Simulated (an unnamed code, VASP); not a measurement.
# Zr3Si2: VASP beside the unnamed code

The input INCAR:

```
SYSTEM = Zr3Si2
  PREC = Accurate
  ENCUT = 520
  EDIFF = 1E-7
  ISMEAR = 0
  SIGMA = 0.15
  LREAL = .False.
  LASPH = .True.
  NELM = 100
  ALGO = Fast
  ISIF = 2
  LWAVE = .False.
  LCHARG = .False.
  GGA = PS
  NBANDS = 55
```

Contents of KPOINTS:

```
Automatic mesh
0
Gamma
  6 6 12
  0 0 0
```

Contents of POSCAR:

```
Zr3Si2
1.0
    7.6308240533      0.0000000000      0.0000000000
    0.0000000000      7.6308240533      0.0000000000
    0.0000000000      0.0000000000      3.6444907296
Zr Si
6 4
Direct
    0.1744786434      0.6744786434      0.5000000000
    0.8255213566      0.3255213566      0.5000000000
    0.3255213566      0.1744786434      0.5000000000
    0.6744786434      0.8255213566      0.5000000000
    0.0000000000      0.0000000000      0.0000000000
    0.5000000000      0.5000000000      0.0000000000
    0.6223900186      0.1223900186      0.0000000000
    0.3776099814      0.8776099814      0.0000000000
    0.8776099814      0.6223900186      0.0000000000
    0.1223900186      0.3776099814      0.0000000000
```

Input for the unnamed code:

```yaml
crystal:
  lattice:
    - [7.6308240533, 0.0, 0.0]
    - [0.0, 7.6308240533, 0.0]
    - [0.0, 0.0, 3.6444907296]
  atoms:
    - { symbol: Zr, position: [0.1744786434, 0.6744786434, 0.5] }
    - { symbol: Zr, position: [0.8255213566, 0.3255213566, 0.5] }
    - { symbol: Zr, position: [0.3255213566, 0.1744786434, 0.5] }
    - { symbol: Zr, position: [0.6744786434, 0.8255213566, 0.5] }
    - { symbol: Zr, position: [0.0, 0.0, 0.0] }
    - { symbol: Zr, position: [0.5, 0.5, 0.0] }
    - { symbol: Si, position: [0.6223900186, 0.1223900186, 0.0] }
    - { symbol: Si, position: [0.3776099814, 0.8776099814, 0.0] }
    - { symbol: Si, position: [0.8776099814, 0.6223900186, 0.0] }
    - { symbol: Si, position: [0.1223900186, 0.3776099814, 0.0] }
basis:
  ecutwfc: 420
kpoints:
  mp_grid: { grid: [6, 6, 12] }
hamiltonian:
  xc: pbesol
scf:
  occupations: { method: gaussian, width: 0.15 }
output:
  forces: true
  stress: true
  eigenvalues: true
```

Change from the starting cell: strain +0.080 along x and y, +0.000 along z, atoms carried along.

Alike in both runs: task single point; functional PBEsol; k mesh 6 × 6 × 12; occupations gaussian, width 0.15 eV; no spin polarisation.

```csv
,VASP,unnamed code
version,VASP 6.6.1,unnamed code
potentials or method,"VASP PAW PBE potentials, release 64 (Zr_sv, Si)","scalar-relativistic, plane waves, PAW"
plane-wave cutoff (eV),520,420
valence electrons in the cell,88,88
```

The unnamed code gave:

* gap on the k mesh at the Fermi level (eV): none
* pressure (GPa): -16.4
* traceless stress, the component that is largest in VASP (GPa): 5.97
* rms of the force components (eV/Å): 0.050

Task: Estimate VASP's values.

Result: gap on the k mesh at the Fermi level (eV): none; pressure (GPa): -16.3; traceless stress, the component that is largest in VASP (GPa): 5.98; rms of the force components (eV/Å): 0.050.

VASP's potentials were made for PBE, not for PBEsol. Atom by atom the forces differ by 0.001 eV/Å (rms over components). A gap of «none» marks a metal or a gap that the smearing closes. The functional is the same, so the differences come from potentials, cutoffs and numerics.

Run times:

- unnamed code: 31 s of wall time on 2 threads of an Arm Neoverse V1, started by `dft run input.yaml --threads 2 --pin off --max-ram 5120MiB --backend cpu --events-out ev --progress --plain --runs-dir out`.

Each time is that of a single run on a shared host, so it is rough. A run may also have computed things that aren't shown. The unnamed code was a development build.
